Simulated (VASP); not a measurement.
# SrTe2Pb (an interface model) in VASP: single point with PBE

Aim: the single point of SrTe2Pb (an interface model) with PBE.

Everything below comes from runs of VASP 6.6.1. Logs are shortened: lines on timing, memory, paths and dates and some standing lists are left out, and cuts for length are marked.

## 1. The cell of the first run

The cell holds layers of an interface, 16 atoms: a = 4.751 Å, b = 4.751 Å, c = 26.467 Å, α = 90.00°, β = 90.00°, γ = 90.00°.

## 2. Single point, PBE

INCAR

```
SYSTEM = SrTe2Pb
PREC     = Accurate       ! precision mode
ENCUT    = 400            ! plane-wave cutoff, eV
EDIFF    = 1E-6           ! SCF threshold, eV
ISMEAR   = 0              ! smearing method
SIGMA    = 0.03           ! smearing width, eV
LREAL    = .False.        ! projectors in reciprocal space
LASPH    = .True.         ! aspherical terms in the spheres
NELM     = 120            ! most SCF steps
ALGO     = Normal         ! electronic algorithm
ISIF     = 2              ! what is computed and relaxed
LWAVE    = .False.        ! write WAVECAR
LCHARG   = .False.        ! write CHGCAR
GGA      = PE             ! functional
NBANDS   = 86             ! bands
GGA_COMPAT= .False.
```

KPOINTS

```
regular mesh
0
Gamma
  6 6 1
  0 0 0
```

POSCAR

```
SrTe2Pb
1.0
    4.7512552195      0.0000000000      0.0000000000
    0.0000000000      4.7512552195      0.0000000000
    0.0000000000      0.0000000000     26.4670842015
Pb Te Sr
4 8 4
Direct
    0.0000000000      0.0000000000      0.0005821812
    0.5000000000      0.5000000000      0.1249650394
    0.0000000000      0.0000000000      0.2475032626
    0.5000000000      0.5000000000      0.3718861208
    0.5000000000      0.5000000000      0.0014249819
    0.0000000000      0.0000000000      0.1240955851
    0.5000000000      0.5000000000      0.2483727169
    0.0000000000      0.0000000000      0.3710433201
    0.5000000000      0.5000000000      0.4966237030
    0.0000000000      0.0000000000      0.6230698884
    0.5000000000      0.5000000000      0.7493984136
    0.0000000000      0.0000000000      0.8758445990
    0.0000000000      0.0000000000      0.4965547297
    0.5000000000      0.5000000000      0.6232788665
    0.0000000000      0.0000000000      0.7491894355
    0.5000000000      0.5000000000      0.8759135723
```

Potentials or basis: VASP PAW PBE potentials, release 64 (Pb_d, Te, Sr_sv).

Started as:

```bash
cat potpaw_PBE.64/Pb_d/POTCAR potpaw_PBE.64/Te/POTCAR potpaw_PBE.64/Sr_sv/POTCAR > POTCAR
mpirun -np 1 vasp_std > vasp.out
```

OUTCAR:

```text
SYSTEM = SrTe2Pb
   PREC = Accurate
   ENCUT = 400
   EDIFF = 1E-6
   ISMEAR = 0
   LREAL = .False.
   LASPH = .True.
   NELM = 120
   ISIF = 2
   GGA = PE

 ion  position               nearest neighbor table
   1  0.000  0.000  0.001-   6 3.27  12 3.30   5 3.36   5 3.36   5 3.36   5 3.36
   2  0.500  0.500  0.125-   7 3.27   5 3.27   6 3.36   6 3.36   6 3.36   6 3.36
   3  0.000  0.000  0.248-   6 3.27   8 3.27   7 3.36   7 3.36   7 3.36   7 3.36
   4  0.500  0.500  0.372-   7 3.27   9 3.30   8 3.36   8 3.36   8 3.36   8 3.36
   5  0.500  0.500  0.001-   2 3.27  16 3.32   1 3.36   1 3.36   1 3.36   1 3.36
   6  0.000  0.000  0.124-   3 3.27   1 3.27   2 3.36   2 3.36   2 3.36   2 3.36
   7  0.500  0.500  0.248-   2 3.27   4 3.27   3 3.36   3 3.36   3 3.36   3 3.36
   8  0.000  0.000  0.371-   3 3.27  13 3.32   4 3.36   4 3.36   4 3.36   4 3.36
   9  0.500  0.500  0.497-   4 3.30  14 3.35  13 3.36  13 3.36  13 3.36  13 3.36
  10  0.000  0.000  0.623-  15 3.34  13 3.35  14 3.36  14 3.36  14 3.36  14 3.36
  11  0.500  0.500  0.749-  14 3.34  16 3.35  15 3.36  15 3.36  15 3.36  15 3.36
  12  0.000  0.000  0.876-   1 3.30  15 3.35  16 3.36  16 3.36  16 3.36  16 3.36
  13  0.000  0.000  0.497-   8 3.32  10 3.35   9 3.36   9 3.36   9 3.36   9 3.36  14 4.75  14 4.75
                            14 4.75  14 4.75
  14  0.500  0.500  0.623-  11 3.34   9 3.35  10 3.36  10 3.36  10 3.36  10 3.36  15 4.73  15 4.73
                            15 4.73  15 4.73  13 4.75  13 4.75  13 4.75  13 4.75
  15  0.000  0.000  0.749-  10 3.34  12 3.35  11 3.36  11 3.36  11 3.36  11 3.36  14 4.73  14 4.73
                            14 4.73  14 4.73  16 4.75  16 4.75  16 4.75  16 4.75
  16  0.500  0.500  0.876-   5 3.32  11 3.35  12 3.36  12 3.36  12 3.36  12 3.36  15 4.75  15 4.75
                            15 4.75  15 4.75

  LATTYP: Found a simple tetragonal cell.
 ALAT       =     4.7512552195
 C/A-ratio  =     5.5705456724

  Lattice vectors:

 A1 = (   4.7512552195,   0.0000000000,   0.0000000000)
 A2 = (   0.0000000000,   4.7512552195,   0.0000000000)
 A3 = (   0.0000000000,   0.0000000000,  26.4670842015)

Analysis of symmetry for initial positions (statically):
=====================================================================
 Subroutine PRICEL returns:
 Original cell was already a primitive cell.

 Routine SETGRP: Setting up the symmetry group for a
 simple tetragonal supercell.

 Subroutine GETGRP returns: Found 16 space group operations
 (whereof  8 operations were pure point group operations)
 out of a pool of 16 trial point group operations.

The static configuration has the point symmetry C_4v.
 The point group associated with its full space group is D_4h.

Analysis of symmetry for dynamics (positions and initial velocities):
=====================================================================
 Subroutine PRICEL returns:
 Original cell was already a primitive cell.

 Routine SETGRP: Setting up the symmetry group for a
 simple tetragonal supercell.

 Subroutine GETGRP returns: Found 16 space group operations
 (whereof  8 operations were pure point group operations)
 out of a pool of 16 trial point group operations.

The dynamic configuration has the point symmetry C_4v.
 The point group associated with its full space group is D_4h.

 Subroutine INISYM returns: Found 16 space group operations
 (whereof  8 operations are pure point group operations),
 and found     1 'primitive' translations

----------------------------------------------------------------------------------------

                                     Primitive cell

  volume of cell :     597.4792

  direct lattice vectors                    reciprocal lattice vectors
     4.751255219  0.000000000  0.000000000     0.210470697  0.000000000  0.000000000
     0.000000000  4.751255219  0.000000000     0.000000000  0.210470697  0.000000000
     0.000000000  0.000000000 26.467084202     0.000000000  0.000000000  0.037782779

  length of vectors
     4.751255219  4.751255219 26.467084202     0.210470697  0.210470697  0.037782779

  position of ions in fractional coordinates (direct lattice)
     0.000000000  0.000000000  0.000582181
     0.500000000  0.500000000  0.124965039
     0.000000000  0.000000000  0.247503263
     0.500000000  0.500000000  0.371886121
     0.500000000  0.500000000  0.001424982
     0.000000000  0.000000000  0.124095585
[... 8 lines left out ...]
     0.000000000  0.000000000  0.749189436
     0.500000000  0.500000000  0.875913572

  ion indices of the primitive-cell ions
   primitive index   ion index
                 1           1
                 2           2
                 3           3
                 4           4
                 5           5
                 6           6
[... 8 lines left out ...]
                15          15
                16          16

----------------------------------------------------------------------------------------

 KPOINTS: regular mesh

Automatic generation of k-mesh.
 Grid dimensions read from file:
 generate k-points for:    6    6    1

 Generating k-lattice:

  Cartesian coordinates                     Fractional coordinates (reciprocal lattice)
     0.035078450  0.000000000  0.000000000     0.166666667  0.000000000  0.000000000
     0.000000000  0.035078450  0.000000000     0.000000000  0.166666667  0.000000000
     0.000000000  0.000000000  0.037782779     0.000000000  0.000000000  1.000000000

  Length of vectors
     0.035078450  0.035078450  0.037782779

  Shift w.r.t. Gamma in fractional coordinates (k-lattice)
     0.000000000  0.000000000  0.000000000

 Subroutine IBZKPT returns following result:
 ===========================================

 Found     10 irreducible k-points:

 Following reciprocal coordinates:
            Coordinates               Weight
  0.000000  0.000000  0.000000      1.000000
  0.166667  0.000000  0.000000      4.000000
  0.333333  0.000000  0.000000      4.000000
  0.500000  0.000000  0.000000      2.000000
  0.166667  0.166667  0.000000      4.000000
  0.333333  0.166667  0.000000      8.000000
  0.500000  0.166667  0.000000      4.000000
  0.333333  0.333333  0.000000      4.000000
  0.500000  0.333333  0.000000      4.000000
  0.500000  0.500000  0.000000      1.000000
   k-points           NKPTS =     10   k-points in BZ     NKDIM =     10   number of bands    NBANDS=     86
   number of dos      NEDOS =    301   number of ions     NIONS =     16
   total plane-waves  NPLWV = 184320
   dimension x,y,z NGX =    32 NGY =   32 NGZ =  180
   dimension x,y,z NGXF=    64 NGYF=   64 NGZF=  360
   ions per type =               4   8   4
   NGX,Y,Z   is equivalent  to a cutoff of  11.20, 11.20, 11.31 a.u.
   NGXF,Y,Z  is equivalent  to a cutoff of  22.39, 22.39, 22.61 a.u.
 SYSTEM =  SrTe2Pb
   PREC   = accura    normal or accurate (medium, high low for compatibility)
   ISTART =      0    job   : 0-new  1-cont  2-samecut
   ICHARG =      2    charge: 1-file 2-atom 10-const
   ISPIN  =      1    spin polarized calculation?
   LNONCOLLINEAR =      F non collinear calculations
   LSORBIT =      F    spin-orbit coupling
   LASPH  =      T    aspherical Exc in radial PAW
   ENCUT  =  400.0 eV  29.40 Ry    5.42 a.u.   7.75  7.75 43.16*2*pi/ulx,y,z
   NELM   =    120;   NELMIN=  2; NELMDL= -5     # of ELM steps
   EDIFF  = 0.1E-05   stopping-criterion for ELM
   LREAL  =      F    real-space projection
   EDIFFG = 0.1E-04   stopping-criterion for IOM
   NSW    =      0    number of steps for IOM
   IBRION =     -1    ionic relax: 0-MD 1-quasi-New 2-CG
   NFREE  =      0    steps in history (QN), initial steepest desc. (CG)
   ISIF   =      2    stress and relaxation
   ISYM   =      2    0-nonsym 1-usesym 2-fastsym
   POTIM  = 0.5000    time-step for ionic-motion
   TEBEG  =    0.0;   TEEND  =   0.0 temperature during run
   PSTRESS=    0.0 pullay stress
   NELECT =     144.0000    total number of electrons
   NUPDOWN=      -1.0000    fix difference up-down
   EMIN   =  10.00;   EMAX   =-10.00  energy-range for DOS
   EFERMI =   0.00;   METHOD = LEGACY
   ISMEAR =     0;   SIGMA  =   0.03  broadening in eV -4-tet -1-fermi 0-gaus
   EFERMI_NEDOS =   21; number of points for ismear=-14 and -15
   IALGO  =     38    algorithm
   IMIX   =      4    mixing-type and parameters
     AMIX     =   0.40;   BMIX     =  1.00
     AMIX_MAG =   1.60;   BMIX_MAG =  1.00
  volume/ion in A,a.u.               =      37.34       252.00
  Fermi-wavevector in a.u.,A,eV,Ry     =   1.018798  1.925249 14.122157  1.037949
  Thomas-Fermi vector in A             =   2.152276
   LORBIT       =      0    0 simple, 1 ext, 2 COOP (PROOUT), +10 PAW based schemes
   GGA     = PE    functional components
   LHFCALC =     F    Hartree Fock is set to
   AEXX    =    0.0000 exact exchange contribution
   IVDW    =     0    specifies the selected vdW correction
   LEPSILON=     F    determine dielectric tensor
   LRPA    =     F    only Hartree local field effects (RPA)
 non-spin polarized calculation
 Gauss-broadening in eV      SIGMA  =   0.03
  energy-cutoff  :      400.00
  volume of cell :      597.48
 maximum number of plane-waves:     10884
 NGX is ok and might be reduce to    32
   NGX = 15   NGY = 15   NGZ = 87

 number of electron     143.9999983 magnetization

 Free energy of the ion-electron system (eV)
  ---------------------------------------------------
  ext. energy  EPLUGINS =         0.00000000
  ---------------------------------------------------
  free energy    TOTEN  =       -62.99021495 eV

  energy without entropy =      -62.99021495  energy(sigma->0) =      -62.99021495

 E-fermi :   3.7053     XC(G=0):  -8.6602

 val. band max:        3.5174810441   @ k =   0.3333   0.0000   0.0000
 cond. band min:       4.8295737802   @ k =   0.5000   0.0000   0.0000
 fundamental gap:      1.3120927361
 Fermi energy:         3.7053325706

 k-point     1 :       0.0000    0.0000    0.0000
  band No.  band energies     occupation
      1     -31.3021      2.00000
      2     -31.2995      2.00000
      3     -31.2710      2.00000
      4     -31.2710      2.00000
      5     -13.3585      2.00000
      6     -13.3309      2.00000
[... 859 lines left out ...]
     83       7.6717      0.00000
     84       7.6718      0.00000
 [bands above 84 left out]

------------------------ aborting loop because EDIFF is reached ----------------------------------------

  FORCE on cell =-STRESS in cart. coord.  units (eV):
  Direction    XX          YY          ZZ          XY          YZ          ZX
  --------------------------------------------------------------------------------------
  -------------------------------------------------------------------------------------
  Total       -3.8201343     -3.8201343      1.7546499      0.0000000      0.0000000      0.0000000
  in kB      -10.2439250    -10.2439250      4.7052016      0.0000000      0.0000000      0.0000000
  external PRESSURE =      -5.2608828 kB  Pullay stress =       0.0000000 kB

 VOLUME and BASIS-vectors are now :
 -----------------------------------------------------------------------------
  energy-cutoff  :      400.00
  volume of cell :      597.48
      direct lattice vectors                 reciprocal lattice vectors
     4.751255219  0.000000000  0.000000000     0.210470697  0.000000000  0.000000000
     0.000000000  4.751255219  0.000000000     0.000000000  0.210470697  0.000000000
     0.000000000  0.000000000 26.467084202     0.000000000  0.000000000  0.037782779

 POSITION                                       TOTAL-FORCE (eV/Angst)
 -----------------------------------------------------------------------------------
      0.00000      0.00000      0.01541        -0.000000     -0.000000      0.007513
      2.37563      2.37563      3.30746         0.000000     -0.000000     -0.011623
      0.00000      0.00000      6.55069        -0.000000     -0.000000      0.011623
      2.37563      2.37563      9.84274        -0.000000      0.000000     -0.007513
      2.37563      2.37563      0.03772        -0.000000     -0.000000      0.010562
      0.00000      0.00000      3.28445        -0.000000      0.000000     -0.005467
[... 8 lines left out ...]
      0.00000      0.00000     19.82886        -0.000000      0.000000      0.001526
      2.37563      2.37563     23.18288        -0.000000     -0.000000     -0.001920
 -----------------------------------------------------------------------------------
    total drift:                                0.000000     -0.000000      0.000020

  FREE ENERGIE OF THE ION-ELECTRON SYSTEM (eV)
  ---------------------------------------------------
  free  energy   TOTEN  =       -62.9902149478 eV

  energy  without entropy=      -62.9902149478  energy(sigma->0) =      -62.99021495
```

It took 8.5 min on 1 thread of Intel Xeon Platinum 8375C at 2.90GHz (Ice Lake), shared host; peak memory 0.57 GiB.

What came out:

```yaml
Free_energy: -62.9902 eV
Pressure: -0.5 GPa
Largest_force: 0.012 eV/Å
Band_gap_on_the_k_mesh: 1.31 eV (least direct gap 1.33 eV)
```

Forces on the atoms (eV/Å):
```
Pb   0.000  0.000  0.008
Pb   0.000  0.000 -0.012
Pb   0.000  0.000  0.012
Pb   0.000  0.000 -0.008
Te   0.000  0.000  0.011
Te   0.000  0.000 -0.005
Te   0.000  0.000  0.005
Te   0.000  0.000 -0.011
Te   0.000  0.000 -0.005
Te   0.000  0.000 -0.003
Te   0.000  0.000  0.003
Te   0.000  0.000  0.005
Sr   0.000  0.000  0.002
Sr   0.000  0.000 -0.002
Sr   0.000  0.000  0.002
Sr   0.000  0.000 -0.002
```

Caveat: spin-orbit coupling is left out, which moves the levels of the heavy elements.
